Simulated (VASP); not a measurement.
Here is a VASP 6.6.1 calculation.

Contents of INCAR:

```
ALGO     = Normal         # electronic algorithm
EDIFF    = 1E-6           # SCF threshold, eV
ENCUT    = 520            # plane-wave cutoff, eV
GGA      = PE             # functional
ISIF     = 2              # what is computed and relaxed
ISMEAR   = 0              # smearing method
LASPH    = T              # aspherical terms in the spheres
LCHARG   = F              # write CHGCAR
LREAL    = F              # projectors in reciprocal space
LWAVE    = F              # write WAVECAR
NBANDS   = 11             # bands
NELM     = 100            # most SCF steps
PREC     = Accurate       # precision mode
SIGMA    = 0.01           # smearing width, eV
```

File KPOINTS:

```
k-points
0
Gamma
  4 4 4
```

The input POSCAR:

```
BeTe
1.0
    0.1051982663      2.8206769467      2.8206769467
    2.8206769467      0.1051982663      2.8206769467
    2.8206769467      2.8206769467      0.1051982663
Be Te
1 1
Direct
    0.0023134397      0.0023134397      0.0023134397
    0.2476865603      0.2476865603      0.2476865603
```

Potentials or basis: VASP PAW PBE potentials, release 64 (Be, Te).

The run is started by

```sh
$ cat potpaw_PBE.64/Be/POTCAR potpaw_PBE.64/Te/POTCAR > POTCAR
$ mpirun -np 1 vasp_std > vasp.out
```

**Question.** Estimate the band gap on the k mesh.

**Answer.** 1.56 eV (least direct gap 2.79 eV).

**Question.** Predict the pressure.

**Answer.** 5.3 GPa.

Stress tensor (GPa, compression positive):
```
 5.30 -2.19 -2.19
-2.19  5.30 -2.19
-2.19 -2.19  5.30
```

Caveat: the k points lie up to 0.50 Å⁻¹ apart; the cell differs from its parent crystal (epitaxial 111 strain -4.0%); spin-orbit coupling is left out, which moves the levels of the heavy elements. A k mesh can miss the band edges.

The PBE single point behind this (2 atoms in its input) took 6.9 s on one MPI rank of Intel Xeon Platinum 8559C (Emerald Rapids). The host was shared with other jobs, which can slow a run.
